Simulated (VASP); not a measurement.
# TiAl3 (Cmmm) in VASP: further runs

The runs below take TiAl3 through single point, with LDA.

All numbers are computed with VASP 6.6.1; they aren't measurements. Logs are shortened: lines on timing, memory, paths and dates and some standing lists are left out, and cuts for length are marked.

**1. The cell of the first run**

The structure is orthorhombic, space group Cmmm (No. 65). The conventional cell has a = 7.821 Å, b = 7.821 Å, c = 3.911 Å, α = 90.00°, β = 90.00°, γ = 90.00°. Ti (site symmetry m2m) has 12 Al at 2.69 to 2.84 Å within 3.5 Å. Within 3.6 Å of Al (site symmetry mmm) lie 8 Al at 2.72 to 2.77 Å and 4 Ti at 2.84 Å. Within 3.5 Å of Al (site symmetry mmm) lie 4 Ti at 2.69 Å and 8 Al at 2.77 to 2.82 Å. Within 3.6 Å of Al (site symmetry 2/m) lie 8 Al at 2.77 Å and 4 Ti at 2.77 Å. Within 3.6 Å of Al (site symmetry 2mm) lie 8 Al at 2.72 to 2.82 Å and 4 Ti at 2.74 to 2.79 Å.

**2. Single point, LDA (atoms displaced along a vibrational mode)**

File INCAR:

```
SYSTEM = TiAl3
ALGO     = All            ! electronic algorithm
EDIFF    = 1E-6           ! SCF threshold, eV
ENCUT    = 550            ! plane-wave cutoff, eV
GGA_COMPAT= .False.      
ISEARCH  = 1            
ISIF     = 2              ! what is computed and relaxed
ISMEAR   = 0              ! smearing method
KPAR     = 4            
LASPH    = .True.         ! aspherical terms in the spheres
LCHARG   = .False.        ! write CHGCAR
LREAL    = .False.        ! projectors in reciprocal space
LWAVE    = .False.        ! write WAVECAR
NBANDS   = 31             ! bands
NELM     = 300            ! most SCF steps
PREC     = Accurate       ! precision mode
SIGMA    = 0.15           ! smearing width, eV
```

File KPOINTS:

```
k-points
0
Gamma
  10 8 8
  0 0 0
```

File POSCAR:

```
TiAl3
1.0
   -3.9105245017      0.0000000000      0.0000000000
    0.0000000000      3.9105245017      3.9105245017
    0.0000000000      3.9105245017     -3.9105245017
Ti Al
2 6
Direct
    0.0000000000      0.4866002630      0.4866002630
    0.0000000000      0.0133997370      0.0133997370
    0.5000000000      0.7500000000      0.7500000000
    0.5000000000      0.2500000000      0.2500000000
    0.5000000000      0.7500000000      0.2500000000
    0.5000000000      0.2500000000      0.7500000000
    0.0000000000      0.5090227049     -0.0090227049
    0.0000000000     -0.0090227049      0.5090227049
```

Potentials or basis: VASP PAW LDA potentials, release 64 (Ti_sv, Al).

On the command line:

```sh
$ cat potpaw_LDA.64/Ti_sv/POTCAR potpaw_LDA.64/Al/POTCAR > POTCAR
$ mpirun -np 4 vasp_std > vasp.out
```

OUTCAR:

```text
SYSTEM = TiAl3
   EDIFF = 1E-6
   ENCUT = 550
   ISIF = 2
   ISMEAR = 0
   LASPH = .True.
   LREAL = .False.
   NELM = 300
   PREC = Accurate

 ion  position               nearest neighbor table
   1  0.000  0.487  0.487-   4 2.69   4 2.69   8 2.74   7 2.74   6 2.77   5 2.77   5 2.77   6 2.77
                             8 2.79   7 2.79   3 2.84   3 2.84
   2  0.000  0.013  0.013-   4 2.69   4 2.69   8 2.74   7 2.74   6 2.77   5 2.77   5 2.77   6 2.77
                             7 2.79   8 2.79   3 2.84   3 2.84
   3  0.500  0.750  0.750-   7 2.72   8 2.72   7 2.72   8 2.72   5 2.77   6 2.77   5 2.77   6 2.77
                             1 2.84   2 2.84   1 2.84   2 2.84
   4  0.500  0.250  0.250-   1 2.69   2 2.69   1 2.69   2 2.69   6 2.77   5 2.77   5 2.77   6 2.77
                             7 2.82   8 2.82   7 2.82   8 2.82
   5  0.500  0.750  0.250-   3 2.77   4 2.77   3 2.77   4 2.77   7 2.77   8 2.77   7 2.77   8 2.77
                             1 2.77   2 2.77   1 2.77   2 2.77
   6  0.500  0.250  0.750-   3 2.77   4 2.77   4 2.77   3 2.77   7 2.77   8 2.77   7 2.77   8 2.77
                             1 2.77   2 2.77   1 2.77   2 2.77
   7  0.000  0.509  0.991-   3 2.72   3 2.72   1 2.74   2 2.74   6 2.77   5 2.77   5 2.77   6 2.77
                             1 2.79   2 2.79   4 2.82   4 2.82
   8  0.000  0.991  0.509-   3 2.72   3 2.72   1 2.74   2 2.74   6 2.77   5 2.77   5 2.77   6 2.77
                             1 2.79   2 2.79   4 2.82   4 2.82

  LATTYP: Found a simple tetragonal cell.
 ALAT       =     5.5303167863
 C/A-ratio  =     0.7071067812

  Lattice vectors:

 A1 = (   0.0000000000,   3.9105245017,   3.9105245017)
 A2 = (   0.0000000000,   3.9105245017,  -3.9105245017)
 A3 = (  -3.9105245017,   0.0000000000,   0.0000000000)

Analysis of symmetry for initial positions (statically):
=====================================================================
 Subroutine PRICEL returns:
 Original cell was already a primitive cell.

 Routine SETGRP: Setting up the symmetry group for a
 simple tetragonal supercell.

 Subroutine GETGRP returns: Found  8 space group operations
 (whereof  4 operations were pure point group operations)
 out of a pool of 16 trial point group operations.

The static configuration has the point symmetry C_2v.
 The point group associated with its full space group is D_2h.

Analysis of symmetry for dynamics (positions and initial velocities):
=====================================================================
 Subroutine PRICEL returns:
 Original cell was already a primitive cell.

 Routine SETGRP: Setting up the symmetry group for a
 simple tetragonal supercell.

 Subroutine GETGRP returns: Found  8 space group operations
 (whereof  4 operations were pure point group operations)
 out of a pool of 16 trial point group operations.

The dynamic configuration has the point symmetry C_2v.
 The point group associated with its full space group is D_2h.

 Subroutine INISYM returns: Found  8 space group operations
 (whereof  4 operations are pure point group operations),
 and found     1 'primitive' translations

----------------------------------------------------------------------------------------

                                     Primitive cell

  volume of cell :     119.6011

  direct lattice vectors                    reciprocal lattice vectors
    -3.910524502  0.000000000  0.000000000    -0.255720172  0.000000000  0.000000000
     0.000000000  3.910524502  3.910524502     0.000000000  0.127860086  0.127860086
     0.000000000  3.910524502 -3.910524502     0.000000000  0.127860086 -0.127860086

  length of vectors
     3.910524502  5.530316786  5.530316786     0.255720172  0.180821468  0.180821468

  position of ions in fractional coordinates (direct lattice)
     0.000000000  0.486600263  0.486600263
     0.000000000  0.013399737  0.013399737
     0.500000000  0.750000000  0.750000000
     0.500000000  0.250000000  0.250000000
     0.500000000  0.750000000  0.250000000
     0.500000000  0.250000000  0.750000000
     0.000000000  0.509022705  0.990977295
     0.000000000  0.990977295  0.509022705

  ion indices of the primitive-cell ions
   primitive index   ion index
                 1           1
                 2           2
                 3           3
                 4           4
                 5           5
                 6           6
                 7           7
                 8           8

----------------------------------------------------------------------------------------

 KPOINTS: k-points

Automatic generation of k-mesh.
 Grid dimensions read from file:
 generate k-points for:   10    8    8

 Generating k-lattice:

  Cartesian coordinates                     Fractional coordinates (reciprocal lattice)
    -0.025572017  0.000000000  0.000000000     0.100000000  0.000000000  0.000000000
     0.000000000  0.015982511  0.015982511     0.000000000  0.125000000  0.000000000
     0.000000000  0.015982511 -0.015982511     0.000000000  0.000000000  0.125000000

  Length of vectors
     0.025572017  0.022602684  0.022602684

  Shift w.r.t. Gamma in fractional coordinates (k-lattice)
     0.000000000  0.000000000  0.000000000

 Subroutine IBZKPT returns following result:
 ===========================================

 Found    126 irreducible k-points:

 Following reciprocal coordinates:
            Coordinates               Weight
  0.000000  0.000000  0.000000      1.000000
  0.100000  0.000000  0.000000      2.000000
  0.200000  0.000000  0.000000      2.000000
  0.300000  0.000000  0.000000      2.000000
  0.400000  0.000000  0.000000      2.000000
  0.500000  0.000000  0.000000      1.000000
[... 16 lines left out ...]
  0.400000  0.375000  0.000000      8.000000
  0.500000  0.375000  0.000000      4.000000
 [... further k-points ...]
   k-points           NKPTS =    126   k-points in BZ     NKDIM =    126   number of bands    NBANDS=     31
   number of dos      NEDOS =    301   number of ions     NIONS =      8
   total plane-waves  NPLWV =  52920
   dimension x,y,z NGX =    30 NGY =   42 NGZ =   42
   dimension x,y,z NGXF=    60 NGYF=   84 NGZF=   84
   ions per type =               2   6
   NGX,Y,Z   is equivalent  to a cutoff of  12.75, 12.63, 12.63 a.u.
   NGXF,Y,Z  is equivalent  to a cutoff of  25.51, 25.25, 25.25 a.u.
 SYSTEM =  TiAl3
   PREC   = accura    normal or accurate (medium, high low for compatibility)
   ISTART =      0    job   : 0-new  1-cont  2-samecut
   ICHARG =      2    charge: 1-file 2-atom 10-const
   ISPIN  =      1    spin polarized calculation?
   LNONCOLLINEAR =      F non collinear calculations
   LSORBIT =      F    spin-orbit coupling
   LASPH  =      T    aspherical Exc in radial PAW
   ENCUT  =  550.0 eV  40.42 Ry    6.36 a.u.   7.48 10.58 10.58*2*pi/ulx,y,z
   NELM   =    300;   NELMIN=  2; NELMDL= -5     # of ELM steps
   EDIFF  = 0.1E-05   stopping-criterion for ELM
   LREAL  =      F    real-space projection
   EDIFFG = 0.1E-04   stopping-criterion for IOM
   NSW    =      0    number of steps for IOM
   IBRION =     -1    ionic relax: 0-MD 1-quasi-New 2-CG
   NFREE  =      0    steps in history (QN), initial steepest desc. (CG)
   ISIF   =      2    stress and relaxation
   ISYM   =      2    0-nonsym 1-usesym 2-fastsym
   POTIM  = 0.5000    time-step for ionic-motion
   TEBEG  =    0.0;   TEEND  =   0.0 temperature during run
   PSTRESS=    0.0 pullay stress
   NELECT =      42.0000    total number of electrons
   NUPDOWN=      -1.0000    fix difference up-down
   EMIN   =  10.00;   EMAX   =-10.00  energy-range for DOS
   EFERMI =   0.00;   METHOD = LEGACY
   ISMEAR =     0;   SIGMA  =   0.15  broadening in eV -4-tet -1-fermi 0-gaus
   EFERMI_NEDOS =   21; number of points for ismear=-14 and -15
   IALGO  =     58    algorithm
   IMIX   =      4    mixing-type and parameters
     AMIX     =   0.40;   BMIX     =  1.00
     AMIX_MAG =   1.60;   BMIX_MAG =  1.00
  volume/ion in A,a.u.               =      14.95       100.89
  Fermi-wavevector in a.u.,A,eV,Ry     =   1.154994  2.182621 18.150311  1.334010
  Thomas-Fermi vector in A             =   2.291626
   LORBIT       =      0    0 simple, 1 ext, 2 COOP (PROOUT), +10 PAW based schemes
   GGA     = CA    functional components
   LHFCALC =     F    Hartree Fock is set to
   AEXX    =    0.0000 exact exchange contribution
   IVDW    =     0    specifies the selected vdW correction
   LEPSILON=     F    determine dielectric tensor
   LRPA    =     F    only Hartree local field effects (RPA)
 non-spin polarized calculation
 Gauss-broadening in eV      SIGMA  =   0.15
  energy-cutoff  :      550.00
  volume of cell :      119.60
 maximum number of plane-waves:      3527
 NGX is ok and might be reduce to    30

 number of electron      41.9999992 magnetization

 Free energy of the ion-electron system (eV)
  ---------------------------------------------------
  ext. energy  EPLUGINS =         0.00000000
  ---------------------------------------------------
  free energy    TOTEN  =       -45.34990329 eV

  energy without entropy =      -45.29906119  energy(sigma->0) =      -45.32448224

 E-fermi :   9.2540     XC(G=0): -11.1650

 val. band max:        9.2539103140   @ k =   0.3000  -0.2500   0.3750
 cond. band min:       9.2549100607   @ k =   0.1000   0.3750   0.0000
 fundamental gap:      0.0009997467
 Fermi energy:         9.2539502440

 k-point     1 :       0.0000    0.0000    0.0000
  band No.  band energies     occupation
      1     -46.9126      2.00000
      2     -46.9101      2.00000
      3     -23.6385      2.00000
      4     -23.6291      2.00000
      5     -23.6178      2.00000
      6     -23.6160      2.00000
[... 23 lines left out ...]
     30      12.9574      0.00000
     31      14.1375      0.00000

 k-point     2 :       0.1000    0.0000    0.0000
  band No.  band energies     occupation
      1     -46.9125      2.00000
      2     -46.9101      2.00000
      3     -23.6382      2.00000
      4     -23.6288      2.00000
      5     -23.6184      2.00000
      6     -23.6176      2.00000
[... 23 lines left out ...]
     30      12.8158      0.00000
     31      13.1324      0.00000

 k-point     3 :       0.2000    0.0000    0.0000
  band No.  band energies     occupation
      1     -46.9122      2.00000
      2     -46.9098      2.00000
      3     -23.6374      2.00000
      4     -23.6280      2.00000
      5     -23.6246      2.00000
      6     -23.6197      2.00000
[... 23 lines left out ...]
     30      12.4535      0.00000
     31      12.5734      0.00000

 k-point     4 :       0.3000    0.0000    0.0000
  band No.  band energies     occupation
      1     -46.9119      2.00000
      2     -46.9095      2.00000
      3     -23.6365      2.00000
      4     -23.6324      2.00000
      5     -23.6270      2.00000
      6     -23.6265      2.00000
[... 23 lines left out ...]
     30      11.9969      0.00000
     31      12.3811      0.00000

 k-point     5 :       0.4000    0.0000    0.0000
  band No.  band energies     occupation
      1     -46.9116      2.00000
      2     -46.9093      2.00000
      3     -23.6387      2.00000
      4     -23.6357      2.00000
      5     -23.6320      2.00000
      6     -23.6262      2.00000
[... 23 lines left out ...]
     30      12.1828      0.00000
     31      12.7133      0.00000
[... 542 lines left out ...]
     30      12.8044      0.00000
     31      13.2412      0.00000

 k-point    22 :       0.3000    0.3750    0.0000
  band No.  band energies     occupation
      1     -46.9113      2.00000
      2     -46.9101      2.00000
      3     -23.6309      2.00000
      4     -23.6307      2.00000
      5     -23.6280      2.00000
      6     -23.6234      2.00000
[... 23 lines left out ...]
     30      12.3684      0.00000
     31      12.6614      0.00000

 k-point    23 :       0.4000    0.3750    0.0000
  band No.  band energies     occupation
      1     -46.9110      2.00000
      2     -46.9098      2.00000
      3     -23.6369      2.00000
      4     -23.6338      2.00000
      5     -23.6300      2.00000
      6     -23.6228      2.00000
[... 23 lines left out ...]
     30      12.4020      0.00000
     31      12.8759      0.00000

 k-point    24 :       0.5000    0.3750    0.0000
  band No.  band energies     occupation
      1     -46.9109      2.00000
      2     -46.9097      2.00000
      3     -23.6392      2.00000
      4     -23.6360      2.00000
      5     -23.6298      2.00000
      6     -23.6225      2.00000
[... 23 lines left out ...]
     30      12.1712      0.00000
     31      12.4710      0.00000

 [... further k-points ...]
[... 5 lines left out ...]
  --------------------------------------------------------------------------------------
  -------------------------------------------------------------------------------------
  Total        0.2653211      0.8475575      0.0621863      0.0000000      0.0000000      0.0000000
  in kB        3.5542448     11.3538917      0.8330480      0.0000000      0.0000000      0.0000000
  external PRESSURE =       5.2470615 kB  Pullay stress =       0.0000000 kB

 VOLUME and BASIS-vectors are now :
 -----------------------------------------------------------------------------
  energy-cutoff  :      550.00
  volume of cell :      119.60
      direct lattice vectors                 reciprocal lattice vectors
    -3.910524502  0.000000000  0.000000000    -0.255720172  0.000000000  0.000000000
     0.000000000  3.910524502  3.910524502     0.000000000  0.127860086  0.127860086
     0.000000000  3.910524502 -3.910524502     0.000000000  0.127860086 -0.127860086

 POSITION                                       TOTAL-FORCE (eV/Angst)
 -----------------------------------------------------------------------------------
      0.00000      3.80572      0.00000         0.000000      0.571956     -0.000000
      0.00000      0.10480      0.00000         0.000000     -0.571956     -0.000000
     -1.95526      5.86579      0.00000         0.000000      0.000000     -0.000000
     -1.95526      1.95526      0.00000         0.000000     -0.000000     -0.000000
     -1.95526      3.91052      1.95526         0.000000     -0.000000     -0.000000
     -1.95526      3.91052     -1.95526         0.000000     -0.000000     -0.000000
      0.00000      5.86579     -1.88470         0.000000      0.000000     -0.199829
      0.00000      5.86579      1.88470         0.000000      0.000000      0.199829
 -----------------------------------------------------------------------------------
    total drift:                                0.000000      0.000000     -0.000000

  FREE ENERGIE OF THE ION-ELECTRON SYSTEM (eV)
  ---------------------------------------------------
  free  energy   TOTEN  =       -45.3499032948 eV

  energy  without entropy=      -45.2990613659  energy(sigma->0) =      -45.32448233
```

Wall time 4.2 min (4 MPI ranks of Intel Xeon Platinum 8259CL at 2.50GHz (Skylake/Cascade Lake), shared host); peak memory 0.88 GiB.

What came out:

| Quantity | Value |
| --- | --- |
| Free energy | -45.3499 eV |
| Pressure | 0.5 GPa |
| Largest force | 0.572 eV/Å |
| Band gap on the k mesh | zero (bands 21 and 22 overlap by 0.93 eV) |

Forces on the atoms (eV/Å):
```
Ti   0.000  0.572  0.000
Ti   0.000 -0.572  0.000
Al   0.000  0.000  0.000
Al   0.000  0.000  0.000
Al   0.000  0.000  0.000
Al   0.000  0.000  0.000
Al   0.000  0.000 -0.200
Al   0.000  0.000  0.200
```

Levels at points of the mesh, in eV from the Fermi level:
| k point | band 18 | band 19 | band 20 | band 21 | band 22 | band 23 | band 24 | band 25 |
| --- | --- | --- | --- | --- | --- | --- | --- | --- |
| (0.00, 0.00, 0.00) | -2.15 | -1.30 | -1.28 | 0.12 | 0.17 | 0.19 | 0.64 | 0.74 |
| (0.50, 0.00, 0.00) | -2.31 | -2.27 | -2.24 | 0.14 | 0.46 | 0.66 | 0.82 | 0.95 |
| (0.00, 0.50, 0.00) | -1.98 | -0.74 | -0.58 | -0.42 | -0.31 | 0.06 | 0.48 | 1.59 |
| (0.50, 0.50, 0.00) | -2.94 | -2.51 | -2.34 | -0.70 | -0.36 | 1.03 | 1.06 | 1.11 |
| (0.00, 0.50, 0.50) | -2.26 | 0.37 | 0.41 | 0.43 | 0.76 | 0.79 | 0.82 | 0.88 |
| (0.50, 0.50, 0.50) | -1.30 | -1.26 | -1.25 | 0.54 | 0.60 | 0.88 | 0.88 | 1.12 |

Caveat: the cell differs from its parent crystal (atoms displaced along a vibrational mode).

[end of part 1 of 2]
